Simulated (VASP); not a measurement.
Here is a VASP 6.6.1 calculation.

INCAR

```
SYSTEM = P
ALGO = Normal
EDIFF = 1E-6
ENCUT = 500
GGA = PS
GGA_COMPAT = .FALSE.
ISIF = 2
ISMEAR = 0
IVDW = 12
LASPH = .TRUE.
LCHARG = .FALSE.
LREAL = .FALSE.
LWAVE = .FALSE.
NBANDS = 8
NELM = 120
PREC = Accurate
SIGMA = 0.1
```

The input KPOINTS:

```
k-points
0
G
  18 18 18
  0 0 0
```

Contents of POSCAR:

```
P
1.0
    2.3311665686      0.0000000000      0.0000000000
    0.0000000000      2.3311665686      0.0000000000
    0.0000000000      0.0000000000      2.3311665686
P
1
Direct
    0.0000000000      0.0000000000      0.0000000000
```

Potentials or basis: VASP PAW PBE potentials, release 64 (P).

Run with:

```sh
$ cat potpaw_PBE.64/P/POTCAR > POTCAR
$ mpirun -np 1 vasp_std > vasp.out
```

(1) Predict the dispersion energy per atom.

(2) Estimate the band gap on the k mesh.

(3) Estimate the pressure.

Results:

(1) -0.449 eV.

(2) zero (an odd number of electrons rules out a gap without spin polarisation).

(3) 12.6 GPa.

Caveat: the cell stands under pressure; the PAW data sets were made with another functional, which shifts forces and pressure a little; an odd number of electrons without spin polarisation forces a metal; a magnetic or distorted state may lie lower.

Time and hardware: the PBEsol+D3(BJ) single point behind this took 7.6 s (wall time) on one MPI rank of Intel Xeon (Emerald Rapids). The host was shared, so the time is rough.
